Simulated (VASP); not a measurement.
CsSnBr3:

```
Cs Sn Br
1.0
     5.83901    0.00000    0.00000
     0.00000    5.83901    0.00000
     0.00000    0.00000    5.83901
Cs Sn Br
1 1 3
Direct
  0.00000 0.00000 0.00000
  0.50000 0.50000 0.50000
  0.50000 0.00000 0.50000
  0.50000 0.50000 0.00000
  0.00000 0.50000 0.50000
```

Base run:

* Program: VASP 6.6.1
* Functional: BLYP
* Potentials or basis: VASP PAW PBE potentials, release 64 (Cs_sv, Sn_d, Br)
* Cutoff: 500 eV
* k mesh: 3 × 3 × 3
* Occupations: gaussian, width 0.01 eV
* Spin: no spin polarisation

Its results: band gap on the k mesh 3.33 eV; pressure 1.7 GPa.

Q: The run is repeated on the same cell with these changes: functional from BLYP to revPBE. What comes out?

A: Band gap on the k mesh 3.29 eV; pressure 1.2 GPa.

Caveats: the PAW data sets were made with another functional, which shifts forces and pressure a little; spin-orbit coupling is left out, which moves the levels of the heavy elements; an odd mesh through Γ misses points on the zone boundary, where band edges can lie.

Wall times with 5 atoms in the input: revPBE single point, 21 s; BLYP single point, 46 s. They ran on one MPI rank of Intel Xeon Platinum 8488C (Sapphire Rapids). Launch command: `mpirun -np 1 vasp_std > vasp.out`. This isn't a like-for-like benchmark. The hosts were shared with other jobs.
